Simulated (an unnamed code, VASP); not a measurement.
**Two plane-wave programs on SnCl3**

```xyz
4
Lattice="4.5493 0.0000 0.0000 0.0000 4.5493 0.0000 0.0000 0.0000 4.5493" Properties=species:S:1:pos:R:3 pbc="T T T"
Sn    0.0000    0.0000    0.0000
Cl    0.0000    2.2747    2.2747
Cl    2.2747    0.0000    2.2747
Cl    2.2747    2.2747    0.0000
```

Alike in both runs: task relaxation of cell and atoms; functional PBE; k mesh 10 × 10 × 10; occupations gaussian, width 0.1 eV; no spin polarisation.

|  | VASP | unnamed code |
| --- | --- | --- |
| version | VASP 6.6.1 | unnamed code |
| potentials or method | VASP PAW PBE potentials, release 64 (Sn_d, Cl) | scalar-relativistic, plane waves, PAW |
| plane-wave cutoff (eV) | 600 | 420 |
| valence electrons in the cell | 35 | 35 |

|  | VASP | unnamed code | unnamed code less VASP |
| --- | --- | --- | --- |
| gap on the k mesh at the Fermi level, each at its own relaxed structure (eV) | none | none | - |
| relaxed volume (Å³/atom) | 23.54 | 23.54 | 0.000 |
| relaxed length of the cell vector where the two differ most in proportion (Å) | 4.549 | 4.549 | 0.0000 |

A gap of «none» marks a metal or a gap that the smearing closes.

Noted on VASP's run: the relaxation stopped at its first step, so nothing moved.

Cost of the runs:

- unnamed code: 15 s of wall time on 1 thread of an Arm Neoverse V1, started by `dft run input.yaml --threads 1 --pin off --max-ram 2560MiB --backend cpu --events-out ev --progress --plain --runs-dir out`.

Each run was timed once on a shared host, so it is rough. The unnamed code's time covers its whole relaxation, of 2 steps. The unnamed code was a development build.
